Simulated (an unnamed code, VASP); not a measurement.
**Two plane-wave programs on Ti2P**

File POSCAR:

```
Ti2P
1.0
    0.0000000000      2.8450251400      2.8450251400
    2.8450251400      0.0000000000      2.8450251400
    2.8450251400      2.8450251400      0.0000000000
Ti P
2 1
Direct
    0.2500000000      0.2500000000      0.2500000000
    0.7500000000      0.7500000000      0.7500000000
    0.0000000000      0.0000000000      0.0000000000
```

File INCAR.step1:

```
SYSTEM = Ti2P
PREC = Accurate ; ENCUT = 550
ISMEAR = -1 ; SIGMA = 0.1
LREAL = .FALSE. ; LASPH = .TRUE.
NELM = 120 ; NBANDS = 22
GGA = PE ; ALGO = Normal
EDIFF = 1E-5 ; LWAVE = .TRUE.
LCHARG = .FALSE. ; GGA_COMPAT = .FALSE.
```

Contents of INCAR.step2:

```
SYSTEM = Ti2P
PREC = Accurate ; ENCUT = 550
EDIFF = 1E-6 ; ISMEAR = -1
SIGMA = 0.1 ; LREAL = .FALSE.
LASPH = .TRUE. ; NELM = 120
ALGO = Normal ; ISIF = 2
LWAVE = .FALSE. ; LCHARG = .FALSE.
METAGGA = R2SCAN ; LMIXTAU = .TRUE.
NBANDS = 22 ; ISTART = 1
GGA_COMPAT = .FALSE.
```

The input KPOINTS:

```
regular mesh
0
G
  10 10 10
  0 0 0
```

Input for the unnamed code:

```yaml
crystal:
  lattice:
    - [0.0, 2.84502514, 2.84502514]
    - [2.84502514, 0.0, 2.84502514]
    - [2.84502514, 2.84502514, 0.0]
  atoms:
    - { symbol: Ti, position: [0.25, 0.25, 0.25] }
    - { symbol: Ti, position: [0.75, 0.75, 0.75] }
    - { symbol: P, position: [0.0, 0.0, 0.0] }
  symmetry: { tolerance: 0.0003 }
kpoints:
  mp_grid: { grid: [10, 10, 10], shift: [0, 0, 0] }
  band_path:
    path:
      - [0.0, 0.0, 0.0]
      - [0.5, 0.0, 0.5]
      - [0.625, 0.25, 0.625]
      - [0.375, 0.375, 0.75]
      - [0.0, 0.0, 0.0]
      - [0.5, 0.5, 0.5]
      - [0.5, 0.25, 0.75]
      - [0.5, 0.0, 0.5]
    npoints: 8
magnetization:
  spin_polarized: false
scf:
  occupations: { method: fermi_dirac }
  lower_state_search: "off"
  max_iter: 200
hamiltonian:
  pseudopotentials: { kind: paw }
  xc: r2scan
basis:
  ecutwfc: 500
  fft_grid_basis: typed
output:
  forces: true
  stress: true
  eigenvalues: true
  bader: true
  populations: true
  elf: true
  write_potential: true
  volumetric_format: npy
  dos:
    e_range: [-12, 8]
    de: 0.05
    projected: { site_lists: { P: [P], Ti: [Ti] } }
checkpoint:
  read: saved_state
```

Alike in both runs: task single point; functional r2SCAN; k mesh 10 × 10 × 10; no spin polarisation.

```csv
,VASP,unnamed code
version,VASP 6.6.1,unnamed code
potentials or method,"VASP PAW PBE potentials, release 64 (Ti_sv, P)",PAW plane waves
plane-wave cutoff (eV),550,500
occupations,"fermi-dirac, width 0.1 eV",fermi-dirac
valence electrons in the cell,29,29
```

The unnamed code gave:

```
pressure (GPa) : 9.2
```

Question: Which values does VASP return?

Answer: Pressure (GPa): 9.6.

VASP's potentials were made for PBE, not for r2SCAN.
